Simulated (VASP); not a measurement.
# GeN (Imm2) in VASP: relaxation of cell and atoms with PBE

Aim: the relaxation of cell and atoms of GeN with PBE.

All numbers are computed with VASP 6.6.1; they aren't measurements. Logs are shortened: lines on timing, memory, paths and dates and some standing lists are left out, and cuts for length are marked.

## Step 1: The cell of the first run

The structure is orthorhombic, space group Imm2 (No. 44). The conventional cell has a = 3.095 Å, b = 7.658 Å, c = 5.141 Å, α = 90.00°, β = 90.00°, γ = 90.00°. Ge (site symmetry m) has 3 N at 1.87 to 1.88 Å and 1 Ge at 2.52 Å within 2.6 Å. Within 2.5 Å of N (site symmetry m) lie 3 Ge at 1.87 to 1.88 Å.

## Step 2: Relaxation of cell and atoms, PBE

The input, INCAR:

```
SYSTEM = GeN
PREC = Accurate
ENCUT = 800
EDIFF = 1E-7
ISMEAR = 0
SIGMA = 0.01
LREAL = .FALSE.
LASPH = .TRUE.
NELM = 300
ALGO = All
ISIF = 3
LWAVE = .FALSE.
LCHARG = .FALSE.
GGA = PE
IBRION = 2
NSW = 80
EDIFFG = -0.001
GGA_COMPAT = .FALSE.
NELMIN = 4
ISEARCH = 1
KPAR = 4
```

The input, KPOINTS:

```
regular mesh
0
G
  10 10 10
  0 0 0
```

The input, POSCAR:

```
GeN
1.0
   -1.5475666822      3.8289127779      2.5704005252
    1.5475666822     -3.8289127779      2.5704005252
    1.5475666822      3.8289127779     -2.5704005252
Ge N
2 2
Direct
    0.2707843264      0.6061382648      0.6646460617
    0.9414922031      0.6061382648      0.3353539383
    0.0111498159      0.2625783527      0.7485714632
    0.5140068896      0.2625783527      0.2514285368
```

Potentials or basis: VASP PAW PBE potentials, release 64 (Ge_d, N).

Started as:

```bash
cat potpaw_PBE.64/Ge_d/POTCAR potpaw_PBE.64/N/POTCAR > POTCAR
mpirun -np 4 vasp_std > vasp.out
```

OUTCAR:

```text
SYSTEM = GeN
   PREC = Accurate
   ENCUT = 800
   EDIFF = 1E-7
   ISMEAR = 0
   LREAL = .FALSE.
   LASPH = .TRUE.
   NELM = 300
   ISIF = 3
   GGA = PE
   IBRION = 2
   NSW = 80
   EDIFFG = -0.001
   NELMIN = 4

 ion  position               nearest neighbor table
   1  0.271  0.606  0.665-   4 1.87   4 1.87   3 1.88   2 2.52
   2  0.941  0.606  0.335-   3 1.87   3 1.87   4 1.88   1 2.52
   3  0.011  0.263  0.749-   2 1.87   2 1.87   1 1.88
   4  0.514  0.263  0.251-   1 1.87   1 1.87   2 1.88

  LATTYP: Found a body centered orthorhombic cell.
 ALAT       =     3.0951333644
 B/A-ratio  =     1.6609303849
 C/A-ratio  =     2.4741504337

  Lattice vectors:

 A1 = (   1.5475666822,  -3.8289127779,  -2.5704005252)
 A2 = (  -1.5475666822,  -3.8289127779,   2.5704005252)
 A3 = (  -1.5475666822,   3.8289127779,  -2.5704005252)

Analysis of symmetry for initial positions (statically):
=====================================================================
 Subroutine PRICEL returns:
 Original cell was already a primitive cell.

 Routine SETGRP: Setting up the symmetry group for a
 body centered orthorhombic supercell.

 Subroutine GETGRP returns: Found  4 space group operations
 (whereof  4 operations were pure point group operations)
 out of a pool of  8 trial point group operations.

The static configuration has the point symmetry C_2v.

Analysis of symmetry for dynamics (positions and initial velocities):
=====================================================================
 Subroutine PRICEL returns:
 Original cell was already a primitive cell.

 Routine SETGRP: Setting up the symmetry group for a
 body centered orthorhombic supercell.

 Subroutine GETGRP returns: Found  4 space group operations
 (whereof  4 operations were pure point group operations)
 out of a pool of  8 trial point group operations.

The dynamic configuration has the point symmetry C_2v.

 Subroutine INISYM returns: Found  4 space group operations
 (whereof  4 operations are pure point group operations),
 and found     1 'primitive' translations

----------------------------------------------------------------------------------------

                                     Primitive cell

  volume of cell :      60.9236

  direct lattice vectors                    reciprocal lattice vectors
    -1.547566682  3.828912778  2.570400525     0.000000000  0.130585372  0.194522214
     1.547566682 -3.828912778  2.570400525     0.323087855  0.000000000  0.194522214
     1.547566682  3.828912778 -2.570400525     0.323087855  0.130585372  0.000000000

  length of vectors
     4.864411018  4.864411018  4.864411018     0.234289204  0.377126840  0.348479987

  position of ions in fractional coordinates (direct lattice)
     0.270784326  0.606138265  0.664646062
     0.941492203  0.606138265  0.335353938
     0.011149816  0.262578353  0.748571463
     0.514006890  0.262578353  0.251428537

  ion indices of the primitive-cell ions
   primitive index   ion index
                 1           1
                 2           2
                 3           3
                 4           4

----------------------------------------------------------------------------------------

 KPOINTS: regular mesh

Automatic generation of k-mesh.
 Grid dimensions read from file:
 generate k-points for:   10   10   10

 Generating k-lattice:

  Cartesian coordinates                     Fractional coordinates (reciprocal lattice)
     0.000000000  0.013058537  0.019452221     0.100000000  0.000000000 -0.000000000
     0.032308786  0.000000000  0.019452221     0.000000000  0.100000000 -0.000000000
     0.032308786  0.013058537  0.000000000     0.000000000  0.000000000  0.100000000

  Length of vectors
     0.023428920  0.037712684  0.034847999

  Shift w.r.t. Gamma in fractional coordinates (k-lattice)
     0.000000000  0.000000000  0.000000000

 Subroutine IBZKPT returns following result:
 ===========================================

 Found    171 irreducible k-points:

 Following reciprocal coordinates:
            Coordinates               Weight
  0.000000  0.000000  0.000000      1.000000
  0.100000  0.000000 -0.000000      4.000000
  0.200000  0.000000 -0.000000      4.000000
  0.300000 -0.000000  0.000000      4.000000
  0.400000  0.000000  0.000000      4.000000
  0.500000  0.000000 -0.000000      2.000000
[... 16 lines left out ...]
 -0.400000  0.200000  0.000000      8.000000
 -0.300000  0.200000  0.000000      8.000000
 [... further k-points ...]
   k-points           NKPTS =    171   k-points in BZ     NKDIM =    171   number of bands    NBANDS=     23
   number of dos      NEDOS =    301   number of ions     NIONS =      4
   total plane-waves  NPLWV = 110592
   dimension x,y,z NGX =    48 NGY =   48 NGZ =   48
   dimension x,y,z NGXF=    96 NGYF=   96 NGZF=   96
   ions per type =               2   2
   NGX,Y,Z   is equivalent  to a cutoff of  16.40, 16.40, 16.40 a.u.
   NGXF,Y,Z  is equivalent  to a cutoff of  32.81, 32.81, 32.81 a.u.
 SYSTEM =  GeN
   PREC   = accura    normal or accurate (medium, high low for compatibility)
   ISTART =      0    job   : 0-new  1-cont  2-samecut
   ICHARG =      2    charge: 1-file 2-atom 10-const
   ISPIN  =      1    spin polarized calculation?
   LNONCOLLINEAR =      F non collinear calculations
   LSORBIT =      F    spin-orbit coupling
   LASPH  =      T    aspherical Exc in radial PAW
   ENCUT  =  800.0 eV  58.80 Ry    7.67 a.u.  11.22 11.22 11.22*2*pi/ulx,y,z
   NELM   =    300;   NELMIN=  4; NELMDL= -5     # of ELM steps
   EDIFF  = 0.1E-06   stopping-criterion for ELM
   LREAL  =      F    real-space projection
   EDIFFG = -.1E-02   stopping-criterion for IOM
   NSW    =     80    number of steps for IOM
   IBRION =      2    ionic relax: 0-MD 1-quasi-New 2-CG
   NFREE  =      1    steps in history (QN), initial steepest desc. (CG)
   ISIF   =      3    stress and relaxation
   ISYM   =      2    0-nonsym 1-usesym 2-fastsym
   POTIM  = 0.5000    time-step for ionic-motion
   TEBEG  =    0.0;   TEEND  =   0.0 temperature during run
   PSTRESS=    0.0 pullay stress
   NELECT =      38.0000    total number of electrons
   NUPDOWN=      -1.0000    fix difference up-down
   EMIN   =  10.00;   EMAX   =-10.00  energy-range for DOS
   EFERMI =   0.00;   METHOD = LEGACY
   ISMEAR =     0;   SIGMA  =   0.01  broadening in eV -4-tet -1-fermi 0-gaus
   EFERMI_NEDOS =   21; number of points for ismear=-14 and -15
   IALGO  =     58    algorithm
   IMIX   =      4    mixing-type and parameters
     AMIX     =   0.40;   BMIX     =  1.00
     AMIX_MAG =   1.60;   BMIX_MAG =  1.00
  volume/ion in A,a.u.               =      15.23       102.78
  Fermi-wavevector in a.u.,A,eV,Ry     =   1.398752  2.643259 26.619908  1.956508
  Thomas-Fermi vector in A             =   2.521879
   LORBIT       =      0    0 simple, 1 ext, 2 COOP (PROOUT), +10 PAW based schemes
   GGA     = PE    functional components
   LHFCALC =     F    Hartree Fock is set to
   AEXX    =    0.0000 exact exchange contribution
   IVDW    =     0    specifies the selected vdW correction
   LEPSILON=     F    determine dielectric tensor
   LRPA    =     F    only Hartree local field effects (RPA)
 conjugate gradient relaxation of ions
 non-spin polarized calculation
 Gauss-broadening in eV      SIGMA  =   0.01
  energy-cutoff  :      800.00
  volume of cell :       60.92
 maximum number of plane-waves:      3150
 NGX is ok and might be reduce to    48

--------------------------------------- Ionic step        1  -------------------------------------------

 number of electron      38.0000002 magnetization

 Free energy of the ion-electron system (eV)
  ---------------------------------------------------
  ext. energy  EPLUGINS =         0.00000000
  ---------------------------------------------------
  free energy    TOTEN  =       -25.49606082 eV

  energy without entropy =      -25.49606082  energy(sigma->0) =      -25.49606082

------------------------ aborting loop because EDIFF is reached ----------------------------------------

  FORCE on cell =-STRESS in cart. coord.  units (eV):
  Direction    XX          YY          ZZ          XY          YZ          ZX
  --------------------------------------------------------------------------------------
  -------------------------------------------------------------------------------------
  Total       -0.1690021     -0.0484037     -0.1363273      0.0000000      0.0000000      0.0000000
  in kB       -4.4444407     -1.2729281     -3.5851544      0.0000000      0.0000000      0.0000000
  external PRESSURE =      -3.1008411 kB  Pullay stress =       0.0000000 kB
[... 95 lines left out ...]
  FREE ENERGIE OF THE ION-ELECTRON SYSTEM (eV)
  ---------------------------------------------------
  free  energy   TOTEN  =       -25.4962069057 eV

  energy  without entropy=      -25.4962069057  energy(sigma->0) =      -25.49620691

[... ionic steps 4 to 45 ...]

--------------------------------------- Ionic step       46  -------------------------------------------

 number of electron      38.0000003 magnetization

------------------------ aborting loop because EDIFF is reached ----------------------------------------

  FORCE on cell =-STRESS in cart. coord.  units (eV):
  Direction    XX          YY          ZZ          XY          YZ          ZX
  --------------------------------------------------------------------------------------
  -------------------------------------------------------------------------------------
  Total        0.0009390      0.0014981      0.0001495      0.0000000      0.0000000      0.0000000
  in kB        0.0247263      0.0394475      0.0039367      0.0000000      0.0000000      0.0000000
  external PRESSURE =       0.0227035 kB  Pullay stress =       0.0000000 kB
[... 61 lines left out ...]
  energy  without entropy=      -25.4962741010  energy(sigma->0) =      -25.49627410

--------------------------------------- Ionic step       48  -------------------------------------------

 number of electron      38.0000003 magnetization

 Free energy of the ion-electron system (eV)
  ---------------------------------------------------
  ext. energy  EPLUGINS =         0.00000000
  ---------------------------------------------------
  free energy    TOTEN  =       -25.49627407 eV

  energy without entropy =      -25.49627407  energy(sigma->0) =      -25.49627407

 E-fermi :   4.7712     XC(G=0):  -9.9829

 val. band max:        4.7055078367   @ k =   0.5000   0.5000   0.5000
 cond. band min:       5.3758425376   @ k =   0.5000   0.5000   0.5000
 fundamental gap:      0.6703347010
 Fermi energy:         4.7712181517

 k-point     1 :       0.0000    0.0000    0.0000
  band No.  band energies     occupation
      1     -20.4794      2.00000
      2     -20.4442      2.00000
      3     -20.3955      2.00000
      4     -20.3919      2.00000
      5     -20.3326      2.00000
      6     -20.3090      2.00000
[... 613 lines left out ...]
     22       9.3311      0.00000
     23      10.4777      0.00000

 [... further k-points ...]

------------------------ aborting loop because EDIFF is reached ----------------------------------------

  FORCE on cell =-STRESS in cart. coord.  units (eV):
  Direction    XX          YY          ZZ          XY          YZ          ZX
  --------------------------------------------------------------------------------------
  -------------------------------------------------------------------------------------
  Total        0.0021978      0.0031005     -0.0000307      0.0000000      0.0000000      0.0000000
  in kB        0.0578741      0.0816457     -0.0008087      0.0000000      0.0000000      0.0000000
  external PRESSURE =       0.0462370 kB  Pullay stress =       0.0000000 kB
[... 19 lines left out ...]
  FREE ENERGIE OF THE ION-ELECTRON SYSTEM (eV)
  ---------------------------------------------------
  free  energy   TOTEN  =       -25.4962740719 eV

  energy  without entropy=      -25.4962740719  energy(sigma->0) =      -25.49627407

 reached required accuracy - stopping structural energy minimisation
```

Wall time 29 min (4 MPI ranks of Intel Xeon 6975P-C (Granite Rapids), shared host); peak memory 1 GiB.

Results:

```
Free energy                           : -25.4963 eV
Relaxed volume                        : 15.21 Å³/atom
Relaxed cell                          : a = 4.864 Å, b = 4.864 Å, c = 4.864 Å, α = 142.93°, β = 76.11°, γ = 116.24°
Space group after relaxing (to 0.1 Å) : Imm2 (No. 44)
Energy gained by relaxing             : 0.1 meV/atom
Ionic steps                           : 48
Pressure after relaxing               : 0.0 GPa
Band gap on the k mesh                : 0.67 eV
```

The path:
```tsv
step	energy change (eV)	largest force (eV/Å)	pressure (GPa)	volume (Å³)
1	0.0000	0.0249	-0.31	60.92
3	-0.0001	0.0130	0.00	60.81
5	-0.0002	0.0095	0.00	60.80
7	-0.0002	0.0072	0.02	60.79
9	-0.0002	0.0072	0.07	60.79
11	-0.0002	0.0092	0.07	60.79
13	-0.0002	0.0162	-0.03	60.83
15	-0.0002	0.0087	-0.03	60.83
17	-0.0002	0.0112	-0.07	60.87
19	-0.0002	0.0053	-0.03	60.85
21	-0.0002	0.0063	0.01	60.84
23	-0.0002	0.0027	0.01	60.84
25	-0.0002	0.0027	0.00	60.84
27	-0.0002	0.0018	0.00	60.84
29	-0.0002	0.0019	-0.01	60.85
31	-0.0002	0.0023	0.00	60.85
33	-0.0002	0.0024	-0.02	60.86
35	-0.0002	0.0017	-0.01	60.86
37	-0.0002	0.0016	-0.01	60.85
39	-0.0002	0.0019	0.01	60.84
41	-0.0002	0.0015	0.00	60.85
43	-0.0002	0.0025	0.00	60.84
45	-0.0002	0.0014	0.00	60.85
47	-0.0002	0.0011	0.01	60.84
48	-0.0002	0.0008	0.00	60.84
```

Final structure:
```cif
data_structure
_symmetry_space_group_name_H-M 'P 1'
_symmetry_Int_Tables_number 1
_cell_length_a 4.8638
_cell_length_b 4.8638
_cell_length_c 4.8638
_cell_angle_alpha 142.929
_cell_angle_beta 76.111
_cell_angle_gamma 116.241
_cell_volume 60.84
loop_
_atom_site_label
_atom_site_type_symbol
_atom_site_fract_x
_atom_site_fract_y
_atom_site_fract_z
_atom_site_occupancy
Ge1 Ge 0.27034 0.60579 0.66455 1
Ge2 Ge 0.94125 0.60579 0.33545 1
N1 N 0.01234 0.26293 0.74941 1
N2 N 0.51351 0.26293 0.25059 1
```

A k mesh can miss the band edges.
